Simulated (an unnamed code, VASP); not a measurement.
# Two plane-wave programs on BiTe

```
Bi Te
1.0
     5.47066    0.00000    0.00000
    -2.73533    4.73773    0.00000
     0.00000    0.00000    6.52405
Bi Te
2 2
Direct
  0.33333 0.66667 0.25000
  0.66667 0.33333 0.75000
  0.33333 0.66667 0.75000
  0.66667 0.33333 0.25000
```

Change from the starting cell: species swapped into the CdTe type (P6_3mc, No. 186).

Alike in both runs: functional PBE; k mesh 12 × 12 × 8; occupations gaussian, width 0.1 eV; no spin polarisation.

The unnamed code relaxed the structure, and its values are those at the end. VASP's run is a single point on that final structure, the one shown.

```csv
,VASP,unnamed code
version,VASP 6.6.1,unnamed code
potentials or method,"VASP PAW PBE potentials, release 64 (Bi_d, Te)","scalar-relativistic, plane waves, PAW"
plane-wave cutoff (eV),520,420
valence electrons in the cell,42,62
```

|  | VASP | unnamed code | unnamed code less VASP |
| --- | --- | --- | --- |
| gap on the k mesh at the Fermi level (eV) | none | none | - |
| pressure (GPa) | 0.0 | 0.0 | +0.05 |

A gap of «none» marks a metal or a gap that the smearing closes. The functional is the same, so the differences come from potentials, cutoffs and numerics. VASP's potentials hold 42 valence electrons a cell and the unnamed code's 62, so a difference there can come from the potentials and not from the codes.

Spin-orbit coupling is off throughout.

Run times:

|  | unnamed code | VASP |
| --- | --- | --- |
| wall time | 105 s | not given |
| run on | 1 thread | 1 core |
| processor | Intel Xeon Platinum 8488C (Sapphire Rapids) | Intel Xeon 8259CL |
| launch command | `dft run input.yaml --threads 1 --pin off --max-ram 2560MiB --backend cpu --events-out ev --progress --plain --runs-dir out` | `mpirun -np 1 vasp_std > vasp.out` |

Each time is that of a single run on a host shared with other jobs, which can slow it. The unnamed code's time covers its whole relaxation, of 5 steps. The unnamed code was a development build. These times show the scale of the cost.
